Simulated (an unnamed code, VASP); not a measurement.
## Eu in VASP and in the unnamed code

```
CELL_PARAMETERS angstrom
0.00000 4.14690 4.14690
4.14690 0.00000 4.14690
4.14690 4.14690 0.00000
ATOMIC_POSITIONS crystal
Eu 0.00000 0.00000 0.00000
Eu 0.25000 0.25000 0.25000
```

Alike in both runs: functional PBE; k mesh 10 × 10 × 10; occupations fermi-dirac, width 0.05 eV; collinear spin.

The unnamed code relaxed the structure, and its values are those at the end. VASP's run is a single point on that final structure, the one shown.

|  | VASP | unnamed code |
| --- | --- | --- |
| version | VASP 6.6.1 | unnamed code |
| potentials or method | VASP PAW PBE potentials, release 64 (Eu) | PAW with the unnamed code's default frozen-core files, scalar-relativistic |
| plane-wave cutoff (eV) | 520 | 420 |
| valence electrons in the cell | 34 | 34 |

```csv
,VASP,unnamed code,unnamed code less VASP
pressure (GPa),-0.1,0.0,+0.15
net moment per atom (μB),8.04,8.04,0.000
size of the moment on the site where the two differ most (μB),6.90,7.30,+0.404
```

Site moments also hang on the region over which each program counts them.

Neither program's run includes spin-orbit coupling.
